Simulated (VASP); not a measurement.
A run of VASP 6.6.1:

INCAR

```
SYSTEM = HfN
PREC = Accurate
ENCUT = 600
EDIFF = 1E-6
ISMEAR = -1
SIGMA = 0.1
LREAL = .FALSE.
LASPH = .TRUE.
NELM = 120
ALGO = Normal
ISIF = 2
LWAVE = .FALSE.
LCHARG = .FALSE.
GGA = PE
NBANDS = 14
GGA_COMPAT = .FALSE.
```

KPOINTS

```
Automatic mesh
0
G
  10 10 10
  0 0 0
```

File POSCAR:

```
HfN
1.0
    0.0000000000      2.2560000000      2.2560000000
    2.2560000000      0.0000000000      2.2560000000
    2.2560000000      2.2560000000      0.0000000000
Hf N
1 1
Direct
    0.0000000000      0.0000000000      0.0000000000
    0.5000000000      0.5000000000      0.5000000000
```

Potentials or basis: VASP PAW PBE potentials, release 64 (Hf_pv, N).

Command:

```bash
$ cat potpaw_PBE.64/Hf_pv/POTCAR potpaw_PBE.64/N/POTCAR > POTCAR
$ mpirun -np 1 vasp_std > vasp.out
```

Hardware: 1 thread of Intel(R) Xeon(R) Platinum 8259CL CPU @ 2.50GHz (Skylake/Cascade Lake), on a shared host.

How long does it take, and how much memory?

Wall time 20 s on 1 thread of Intel(R) Xeon(R) Platinum 8259CL CPU @ 2.50GHz (Skylake/Cascade Lake), with other jobs on the host, peak memory 0.17 GiB. Counts: scf iterations 13, k points 47.
